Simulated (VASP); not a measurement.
Write the native input for VASP 6.6.1 that does the following.

| Quantity | Value |
| --- | --- |
| Task | relaxation of the atoms |
| Functional | PBEsol |
| Potentials or basis | VASP PAW PBE potentials, release 64 (N, Ta_pv, Ag) |
| Cutoff | 520 eV |
| k mesh | 15 × 15 × 1 |
| Occupations | methfessel-paxton, width 0.1 eV |
| Spin | no spin polarisation |
| Dipole correction | yes |
| Atoms held fixed (from 0) | [0] |
| Further INCAR settings | ALGO = Normal; EDIFF = 1e-07; NELMDL = -8; IBRION = 2; EDIFFG = -0.02; NSW = 90 |

The structure of Ta2Ag3N3 (an interface model) lies in POSCAR:

```
Ta2Ag3N3
1.0
    2.9261087191      0.0000000000      0.0000000000
   -1.4630543596      2.5340844850      0.0000000000
    0.0000000000      0.0000000000     24.4014028980
N Ta Ag
3 2 3
Selective dynamics
Direct
    0.3333333333      0.6666666667      0.2458875018  F F F
    0.3333333333      0.6666666667      0.3508952611  T T T
    0.3333333333      0.6666666667      0.4570871278  T T T
    0.0000000000      0.0000000000      0.2887986723  T T T
    0.0000000000      0.0000000000      0.4109888343  T T T
    0.3333333333      0.6666666667      0.5460980383  T T T
    1.0000000000      0.0000000000      0.6387791863  T T T
    0.6666666667      0.3333333333      0.7328581811  T T T
```

The input as run:

INCAR

```
ALGO     = Normal         # electronic algorithm
DIPOL    = 0.5 0.5 0.459
EDIFF    = 1E-7           # SCF threshold, eV
EDIFFG   = -0.02          # ionic threshold
ENCUT    = 520            # plane-wave cutoff, eV
GGA      = PS             # functional
GGA_COMPAT= F            
IBRION   = 2              # ionic algorithm
IDIPOL   = 3            
ISIF     = 2              # what is computed and relaxed
ISMEAR   = 1              # smearing method
KPAR     = 4            
LASPH    = T              # aspherical terms in the spheres
LCHARG   = F              # write CHGCAR
LDIPOL   = T            
LREAL    = F              # projectors in reciprocal space
LWAVE    = F              # write WAVECAR
NELM     = 120            # most SCF steps
NELMDL   = -8           
NELMIN   = 4            
NSW      = 90             # ionic steps
PREC     = Accurate       # precision mode
SIGMA    = 0.1            # smearing width, eV
```

KPOINTS

```
k-points
0
Gamma
  15 15 1
```

Potentials or basis: VASP PAW PBE potentials, release 64 (N, Ta_pv, Ag).

Run with:

```console
$ cat potpaw_PBE.64/N/POTCAR potpaw_PBE.64/Ta_pv/POTCAR potpaw_PBE.64/Ag/POTCAR > POTCAR
$ mpirun -np 4 vasp_std > vasp.out
```

Results of the run:

The energy gained by relaxing is 0.1 meV/atom, the ionic steps are 8 and the band gap on the k mesh is zero (bands 35 and 36 overlap by 0.97 eV).

Caveat: spin-orbit coupling is left out, which moves the levels of the heavy elements.

Wall time 5.1 min on 4 MPI ranks on AMD EPYC 9R45 96-Core Processor (Zen 5), with other jobs on the host, peak memory 0.45 GiB a rank.
